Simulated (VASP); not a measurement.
# NbMo17S36 (a cell with a defect) in VASP: single point with PBE

Aim: the single point of NbMo17S36 (a cell with a defect) with PBE.

All numbers are computed with VASP 6.6.1; they aren't measurements. Logs are shortened: lines on timing, memory, paths and dates and some standing lists are left out, and cuts for length are marked.

## Step 1: The cell of the first run

The cell holds a defect, 54 atoms: a = 9.507 Å, b = 9.507 Å, c = 12.324 Å, α = 90.00°, β = 90.00°, γ = 120.00°.

## Step 2: Single point, PBE

Input file INCAR:

```
SYSTEM = NbMo17S36
ALGO     = Normal         ! electronic algorithm
EDIFF    = 1E-7           ! SCF threshold, eV
ENCUT    = 520            ! plane-wave cutoff, eV
GGA      = PE             ! functional
ISIF     = 2              ! what is computed and relaxed
ISMEAR   = -1             ! smearing method
LASPH    = .True.         ! aspherical terms in the spheres
LCHARG   = .False.        ! write CHGCAR
LREAL    = Auto         
LUSENCCL = .False.      
LWAVE    = .False.        ! write WAVECAR
NBANDS   = 266            ! bands
NELECT   = 466.0        
NELM     = 80             ! most SCF steps
PREC     = Accurate       ! precision mode
SIGMA    = 0.01           ! smearing width, eV
```

Input file KPOINTS:

```
k-points
0
Gamma
  3 3 2
  0 0 0
```

Input file POSCAR:

```
NbMo17S36
1.0
    9.5070000000      0.0000000000      0.0000000000
   -4.7535000000      8.2333035138      0.0000000000
    0.0000000000      0.0000000000     12.3240000000
Nb Mo S
1 17 36
Direct
    0.1111111111      0.2222222222      0.2500000000
    0.1119941070      0.5572316127      0.2500000000
    0.1119941070      0.8880958277      0.2500000000
    0.4452375057      0.2213392263      0.2500000000
    0.4452375057      0.5572316127      0.2500000000
    0.4444444444      0.8888888889      0.2500000000
    0.7761017207      0.2213392263      0.2500000000
    0.7777777778      0.5555555556      0.2500000000
    0.7761017207      0.8880958277      0.2500000000
    0.2222068966      0.1111264368      0.7500000000
    0.2222068966      0.4444137931      0.7500000000
    0.2221706960      0.7777520147      0.7500000000
    0.5555813187      0.1111626373      0.7500000000
    0.5555452376      0.4444392854      0.7500000000
    0.5555813187      0.7777520147      0.7500000000
    0.8889195402      0.1111264368      0.7500000000
    0.8888940479      0.4444392854      0.7500000000
    0.8888940479      0.7777880958      0.7500000000
    0.1111111111      0.2222222222      0.6234789454
    0.1111283037      0.5555259933      0.6235051536
    0.1111283037      0.8889356437      0.6235051536
    0.4443976896      0.2222050296      0.6235051536
    0.4443976896      0.5555259933      0.6235051536
    0.4444444444      0.8888888889      0.6235622059
    0.7778073400      0.2222050296      0.6235051536
    0.7777777778      0.5555555556      0.6235151592
    0.7778073400      0.8889356437      0.6235051536
    0.2244481237      0.1088852097      0.1224407664
    0.2244481237      0.4488962473      0.1224407664
    0.2227023772      0.7780178553      0.1234863280
    0.5553154781      0.1106309561      0.1234863280
    0.5552299183      0.4442816258      0.1241500466
    0.5553154781      0.7780178553      0.1234863280
    0.8844370860      0.1088852097      0.1224407664
    0.8890517075      0.4442816258      0.1241500466
    0.8890517075      0.7781034151      0.1241500466
    0.1111111111      0.2222222222      0.8765210546
    0.1111283037      0.5555259933      0.8764948464
    0.1111283037      0.8889356437      0.8764948464
    0.4443976896      0.2222050296      0.8764948464
    0.4443976896      0.5555259933      0.8764948464
    0.4444444444      0.8888888889      0.8764377941
    0.7778073400      0.2222050296      0.8764948464
    0.7777777778      0.5555555556      0.8764848408
    0.7778073400      0.8889356437      0.8764948464
    0.2244481237      0.1088852097      0.3775592336
    0.2244481237      0.4488962473      0.3775592336
    0.2227023772      0.7780178553      0.3765136720
    0.5553154781      0.1106309561      0.3765136720
    0.5552299183      0.4442816258      0.3758499534
    0.5553154781      0.7780178553      0.3765136720
    0.8844370860      0.1088852097      0.3775592336
    0.8890517075      0.4442816258      0.3758499534
    0.8890517075      0.7781034151      0.3758499534
```

Potentials or basis: VASP PAW PBE potentials, release 64 (Nb_sv, Mo_sv, S).

Run with:

```bash
cat potpaw_PBE.64/Nb_sv/POTCAR potpaw_PBE.64/Mo_sv/POTCAR potpaw_PBE.64/S/POTCAR > POTCAR
mpirun -np 1 vasp_std > vasp.out
```

OUTCAR:

```text
SYSTEM = NbMo17S36
   EDIFF = 1E-7
   ENCUT = 520
   GGA = PE
   ISIF = 2
   ISMEAR = -1
   LASPH = .True.
   LREAL = Auto
   NELECT = 466.0
   NELM = 80
   PREC = Accurate

 ion  position               nearest neighbor table
   1  0.111  0.222  0.250-  28 2.44  34 2.44  46 2.44  52 2.44  47 2.44  29 2.44   7 3.18   3 3.18
                             9 3.18   4 3.18   5 3.18   2 3.18
   2  0.112  0.557  0.250-  30 2.39  48 2.39  35 2.40  53 2.40  29 2.40  47 2.40   3 3.15   6 3.16
                             5 3.17   8 3.17   1 3.18   7 3.19
   3  0.112  0.888  0.250-  30 2.39  48 2.39  36 2.40  54 2.40  28 2.40  46 2.40   2 3.15   6 3.16
                             4 3.17   8 3.17   1 3.18   9 3.19
   4  0.445  0.221  0.250-  31 2.39  49 2.39  32 2.40  50 2.40  28 2.40  46 2.40   7 3.15   6 3.16
                             3 3.17   8 3.17   1 3.18   5 3.19
   5  0.445  0.557  0.250-  33 2.39  51 2.39  50 2.40  32 2.40  29 2.40  47 2.40   9 3.15   6 3.16
                             2 3.17   8 3.17   1 3.18   4 3.19
   6  0.444  0.889  0.250-  30 2.40  48 2.40  31 2.40  49 2.40  33 2.40  51 2.40   4 3.16   3 3.16
                             2 3.16   7 3.16   5 3.16   9 3.16
   7  0.776  0.221  0.250-  31 2.39  49 2.39  35 2.40  53 2.40  52 2.40  34 2.40   4 3.15   6 3.16
                             9 3.17   8 3.17   1 3.18   2 3.19
   8  0.778  0.556  0.250-  32 2.40  50 2.40  35 2.40  53 2.40  36 2.40  54 2.40   5 3.17   2 3.17
                             9 3.17   3 3.17   4 3.17   7 3.17
   9  0.776  0.888  0.250-  33 2.39  51 2.39  36 2.40  54 2.40  52 2.40  34 2.40   5 3.15   6 3.16
[... 53 lines left out ...]
  53  0.889  0.444  0.376-   8 2.40   7 2.40   2 2.40
  54  0.889  0.778  0.376-   8 2.40   9 2.40   3 2.40

  LATTYP: Found a hexagonal cell.
 ALAT       =     9.5070000000
 C/A-ratio  =     1.2963079836

  Lattice vectors:

 A1 = (   9.5070000000,   0.0000000000,   0.0000000000)
 A2 = (  -4.7535000000,   8.2333035138,   0.0000000000)
 A3 = (   0.0000000000,   0.0000000000,  12.3240000000)

Analysis of symmetry for initial positions (statically):
=====================================================================
 Subroutine PRICEL returns:
 Original cell was already a primitive cell.

 Routine SETGRP: Setting up the symmetry group for a
 hexagonal supercell.

 Subroutine GETGRP returns: Found 12 space group operations
 (whereof  2 operations were pure point group operations)
 out of a pool of 24 trial point group operations.

The static configuration has the point symmetry C_1h.
 The point group associated with its full space group is D_3h.

Analysis of symmetry for dynamics (positions and initial velocities):
=====================================================================
 Subroutine PRICEL returns:
 Original cell was already a primitive cell.

 Routine SETGRP: Setting up the symmetry group for a
 hexagonal supercell.

 Subroutine GETGRP returns: Found 12 space group operations
 (whereof  2 operations were pure point group operations)
 out of a pool of 24 trial point group operations.

The dynamic configuration has the point symmetry C_1h.
 The point group associated with its full space group is D_3h.

 Subroutine INISYM returns: Found 12 space group operations
 (whereof  2 operations are pure point group operations),
 and found     1 'primitive' translations

----------------------------------------------------------------------------------------

                                     Primitive cell

  volume of cell :     964.6490

  direct lattice vectors                    reciprocal lattice vectors
     9.507000000  0.000000000  0.000000000     0.105185653  0.060728965 -0.000000000
    -4.753500000  8.233303514  0.000000000     0.000000000  0.121457930  0.000000000
     0.000000000  0.000000000 12.324000000     0.000000000 -0.000000000  0.081142486

  length of vectors
     9.507000000  9.507000000 12.324000000     0.121457930  0.121457930  0.081142486

  position of ions in fractional coordinates (direct lattice)
     0.111111111  0.222222222  0.250000000
     0.111994107  0.557231613  0.250000000
[... 121 lines left out ...]
     0.035061884  0.020242988 -0.000000000     0.333333333 -0.000000000  0.000000000
     0.000000000  0.040485977  0.000000000     0.000000000  0.333333333  0.000000000
     0.000000000 -0.000000000  0.040571243     0.000000000  0.000000000  0.500000000

  Length of vectors
     0.040485977  0.040485977  0.040571243

  Shift w.r.t. Gamma in fractional coordinates (k-lattice)
     0.000000000  0.000000000  0.000000000

 Subroutine IBZKPT returns following result:
 ===========================================

 Found      6 irreducible k-points:

 Following reciprocal coordinates:
            Coordinates               Weight
  0.000000  0.000000  0.000000      1.000000
  0.333333  0.000000  0.000000      6.000000
  0.333333  0.333333  0.000000      2.000000
  0.000000  0.000000  0.500000      1.000000
  0.333333  0.000000  0.500000      6.000000
  0.333333  0.333333  0.500000      2.000000
   k-points           NKPTS =      6   k-points in BZ     NKDIM =      6   number of bands    NBANDS=    266
   number of dos      NEDOS =    301   number of ions     NIONS =     54
   total plane-waves  NPLWV = 497664
   dimension x,y,z NGX =    72 NGY =   72 NGZ =   96
   dimension x,y,z NGXF=   144 NGYF=  144 NGZF=  192
   ions per type =               1  17  36
   NGX,Y,Z   is equivalent  to a cutoff of  12.59, 12.59, 12.95 a.u.
   NGXF,Y,Z  is equivalent  to a cutoff of  25.18, 25.18, 25.90 a.u.
 SYSTEM =  NbMo17S36
   PREC   = accura    normal or accurate (medium, high low for compatibility)
   ISTART =      0    job   : 0-new  1-cont  2-samecut
   ICHARG =      2    charge: 1-file 2-atom 10-const
   ISPIN  =      1    spin polarized calculation?
   LNONCOLLINEAR =      F non collinear calculations
   LSORBIT =      F    spin-orbit coupling
   LASPH  =      T    aspherical Exc in radial PAW
   ENCUT  =  520.0 eV  38.22 Ry    6.18 a.u.  17.68 17.68 22.91*2*pi/ulx,y,z
   NELM   =     80;   NELMIN=  2; NELMDL= -5     # of ELM steps
   EDIFF  = 0.1E-06   stopping-criterion for ELM
   LREAL  =      T    real-space projection
   EDIFFG = 0.1E-05   stopping-criterion for IOM
   NSW    =      0    number of steps for IOM
   IBRION =     -1    ionic relax: 0-MD 1-quasi-New 2-CG
   NFREE  =      0    steps in history (QN), initial steepest desc. (CG)
   ISIF   =      2    stress and relaxation
   ISYM   =      2    0-nonsym 1-usesym 2-fastsym
   POTIM  = 0.5000    time-step for ionic-motion
   TEBEG  =    0.0;   TEEND  =   0.0 temperature during run
   PSTRESS=    0.0 pullay stress
   NELECT =     466.0000    total number of electrons
   NUPDOWN=      -1.0000    fix difference up-down
   EMIN   =  10.00;   EMAX   =-10.00  energy-range for DOS
   EFERMI =   0.00;   METHOD = LEGACY
   ISMEAR =    -1;   SIGMA  =   0.01  broadening in eV -4-tet -1-fermi 0-gaus
   EFERMI_NEDOS =   21; number of points for ismear=-14 and -15
   IALGO  =     38    algorithm
   IMIX   =      4    mixing-type and parameters
     AMIX     =   0.40;   BMIX     =  1.00
     AMIX_MAG =   1.60;   BMIX_MAG =  1.00
  volume/ion in A,a.u.               =      17.86       120.55
  Fermi-wavevector in a.u.,A,eV,Ry     =   1.284538  2.427425 22.450136  1.650038
  Thomas-Fermi vector in A             =   2.416726
   LORBIT       =      0    0 simple, 1 ext, 2 COOP (PROOUT), +10 PAW based schemes
   GGA     = PE    functional components
   LHFCALC =     F    Hartree Fock is set to
   AEXX    =    0.0000 exact exchange contribution
   IVDW    =     0    specifies the selected vdW correction
   LEPSILON=     F    determine dielectric tensor
   LRPA    =     F    only Hartree local field effects (RPA)
 non-spin polarized calculation
  energy-cutoff  :      520.00
  volume of cell :      964.65
 maximum number of plane-waves:     26110
 NGX is ok and might be reduce to    72

 number of electron     465.9999977 magnetization

 Free energy of the ion-electron system (eV)
  ---------------------------------------------------
  ext. energy  EPLUGINS =         0.00000000
  ---------------------------------------------------
  free energy    TOTEN  =      -399.41637406 eV

  energy without entropy =     -399.41111993  energy(sigma->0) =     -399.41374700

 E-fermi :   6.9771     XC(G=0): -10.7962

 val. band max:        6.9633346201   @ k =   0.3333   0.0000   0.5000
 cond. band min:       6.9901979298   @ k =   0.0000   0.0000   0.0000
 fundamental gap:      0.0268633097
 Fermi energy:         6.9770714723

 k-point     1 :       0.0000    0.0000    0.0000
  band No.  band energies     occupation
      1     -54.0981      2.00000
      2     -54.0698      2.00000
      3     -54.0698      2.00000
      4     -54.0698      2.00000
      5     -54.0671      2.00000
      6     -54.0671      2.00000
[... 1477 lines left out ...]
    244       9.0468      0.00000
    245       9.0478      0.00000
 [bands above 245 left out]

------------------------ aborting loop because EDIFF is reached ----------------------------------------

  FORCE on cell =-STRESS in cart. coord.  units (eV):
  Direction    XX          YY          ZZ          XY          YZ          ZX
  --------------------------------------------------------------------------------------
  -------------------------------------------------------------------------------------
  Total        7.9531377      7.9531377     -1.4424621      0.0000000      0.0000000      0.0000000
  in kB       13.2092991     13.2092991     -2.3957731      0.0000000      0.0000000      0.0000000
  external PRESSURE =       8.0076084 kB  Pullay stress =       0.0000000 kB

 VOLUME and BASIS-vectors are now :
 -----------------------------------------------------------------------------
  energy-cutoff  :      520.00
  volume of cell :      964.65
      direct lattice vectors                 reciprocal lattice vectors
     9.507000000  0.000000000  0.000000000     0.105185653  0.060728965 -0.000000000
    -4.753500000  8.233303514  0.000000000     0.000000000  0.121457930  0.000000000
     0.000000000  0.000000000 12.324000000     0.000000000 -0.000000000  0.081142486

 POSITION                                       TOTAL-FORCE (eV/Angst)
 -----------------------------------------------------------------------------------
      0.00000      1.82962      3.08100         0.000000      0.000000      0.000000
     -1.58407      4.58786      3.08100         0.008928     -0.001692      0.000000
     -3.15684      7.31196      3.08100         0.002998      0.008578      0.000000
      3.18074      1.82235      3.08100        -0.005930     -0.006886      0.000000
      1.58407      4.58786      3.08100        -0.008928     -0.001692      0.000000
     -0.00000      7.31849      3.08100         0.000000      0.000000      0.000000
[... 46 lines left out ...]
      6.34032      3.65791      4.63197        -0.009758      0.005634     -0.000767
      4.75350      6.40636      4.63197         0.000000     -0.011267     -0.000767
 -----------------------------------------------------------------------------------
    total drift:                               -0.000004     -0.000011      0.000000

  FREE ENERGIE OF THE ION-ELECTRON SYSTEM (eV)
  ---------------------------------------------------
  free  energy   TOTEN  =      -399.4163740600 eV

  energy  without entropy=     -399.4111199328  energy(sigma->0) =     -399.41374700
```

Run time: 7.8 min. Hardware: 1 × NVIDIA H100 80GB with 1 thread of AMD EPYC 7R13 (Zen 3), shared host; peak memory 2.3 GiB.

What came out:

```
Free energy   : -399.4164 eV
Largest force : 0.036 eV/Å
```

Forces in eV/Å, atoms in the order of the input:
```
Nb   0.000  0.000  0.000
Mo   0.009 -0.002  0.000
Mo   0.003  0.009  0.000
Mo  -0.006 -0.007  0.000
Mo  -0.009 -0.002  0.000
Mo   0.000  0.000  0.000
Mo   0.006 -0.007  0.000
Mo   0.000  0.000  0.000
Mo  -0.003  0.009  0.000
Mo   0.000  0.000  0.000
Mo   0.000  0.000  0.000
Mo   0.003  0.002  0.000
Mo   0.000 -0.003  0.000
Mo  -0.001 -0.001  0.000
Mo  -0.003  0.002  0.000
Mo   0.000  0.000  0.000
Mo   0.001 -0.001  0.000
Mo   0.000  0.001  0.000
S    0.000  0.000  0.011
S    0.000  0.001  0.010
S    0.001 -0.001  0.010
S    0.001  0.000  0.010
S    0.000  0.001  0.010
S    0.000  0.000  0.006
S   -0.001  0.000  0.010
S    0.000  0.000  0.009
S   -0.001 -0.001  0.010
S    0.001 -0.001  0.011
S    0.000  0.002  0.011
S   -0.012 -0.007  0.033
S    0.000  0.014  0.033
S    0.010  0.006  0.001
S    0.012 -0.007  0.033
S   -0.001 -0.001  0.011
S   -0.010  0.006  0.001
S    0.000 -0.011  0.001
S    0.000  0.000 -0.011
S    0.000  0.001 -0.010
S    0.001 -0.001 -0.010
S    0.001  0.000 -0.010
S    0.000  0.001 -0.010
S    0.000  0.000 -0.006
S   -0.001  0.000 -0.010
S    0.000  0.000 -0.009
S   -0.001 -0.001 -0.010
S    0.001 -0.001 -0.011
S    0.000  0.002 -0.011
S   -0.012 -0.007 -0.033
S    0.000  0.014 -0.033
S    0.010  0.006 -0.001
S    0.012 -0.007 -0.033
S   -0.001 -0.001 -0.011
S   -0.010  0.006 -0.001
S    0.000 -0.011 -0.001
```

Levels at points of the mesh, in eV from the Fermi level:
| k point | band 229 | band 230 | band 231 | band 232 | band 233 | band 234 | band 235 | band 236 | band 237 | band 238 |
| --- | --- | --- | --- | --- | --- | --- | --- | --- | --- | --- |
| (0.00, 0.00, 0.00) | -0.55 | -0.25 | -0.25 | 0.01 | 0.01 | 0.55 | 1.49 | 1.49 | 1.60 | 1.73 |
| (0.00, 0.00, 0.50) | -0.23 | -0.23 | -0.02 | -0.02 | 0.22 | 0.34 | 1.49 | 1.49 | 1.60 | 1.76 |

Caveat: the cell carries a net charge on a neutralising background, which shifts energy and pressure; the cell is charged against a uniform background, so pressure and absolute levels hang on convention.
